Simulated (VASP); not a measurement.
**CoW3: single point with PBEsol**

The system is CoW3.

```
Co W
1.0
     3.91110    0.00000    0.00000
     0.00000    3.91110    0.00000
     0.00000    0.00000    3.75466
Co W
1 3
Cartesian
  0.0000 0.0000 0.0000
  0.0000 1.9556 1.8773
  1.9556 0.0000 1.8773
  1.9556 1.9556 0.0000
```

This cell differs from its parent crystal: ratio of the length along z to the lengths across it x 0.96, volume and fractional coordinates fixed.

```
Program             : VASP 6.6.1
Task                : single point
Functional          : PBEsol
Potentials or basis : VASP PAW PBE potentials, release 64 (Co, W_sv)
Cutoff              : 520 eV
k mesh              : 14 × 14 × 14
Occupations         : gaussian, width 0.15 eV
Spin                : no spin polarisation
```

* Pressure: 0.7 GPa
* Band gap on the k mesh: zero (an odd number of electrons rules out a gap without spin polarisation)

Stress tensor (GPa, compression positive):
```
0.39 0.00 0.00
0.00 0.39 0.00
0.00 0.00 1.35
```

Levels at points of the mesh, in eV from the Fermi level:
| k point | band 22 | band 23 | band 24 | band 25 | band 26 | band 27 | band 28 | band 29 |
| --- | --- | --- | --- | --- | --- | --- | --- | --- |
| (0.00, 0.00, 0.00) | -0.88 | 0.27 | 0.53 | 2.90 | 2.90 | 2.95 | 3.03 | 3.03 |
| (0.50, 0.00, 0.00) | -1.89 | -1.12 | -0.15 | 0.30 | 0.31 | 0.53 | 1.04 | 1.81 |
| (0.50, 0.50, 0.00) | -1.92 | -1.92 | -1.88 | -1.00 | 0.55 | 0.55 | 0.88 | 0.88 |
| (0.00, 0.00, 0.50) | -1.98 | -0.94 | 0.14 | 0.14 | 0.45 | 0.91 | 0.95 | 1.67 |
| (0.50, 0.00, 0.50) | -2.09 | -2.07 | -1.84 | -0.95 | 0.60 | 0.61 | 1.09 | 1.13 |
| (0.50, 0.50, 0.50) | -1.09 | -0.61 | -0.61 | 0.50 | 0.54 | 0.54 | 1.28 | 2.37 |

Run time: 11 min on 1 thread of Intel(R) Xeon(R) Platinum 8259CL CPU @ 2.50GHz (Skylake/Cascade Lake) (shared host), peak memory 0.53 GiB.

Caveat: the PAW data sets were made with another functional, which shifts forces and pressure a little; spin-orbit coupling is left out, which moves the levels of the heavy elements; the run has no spin polarisation. Spin polarisation is off, so any magnetic state and its effect on volume and gap are missing.
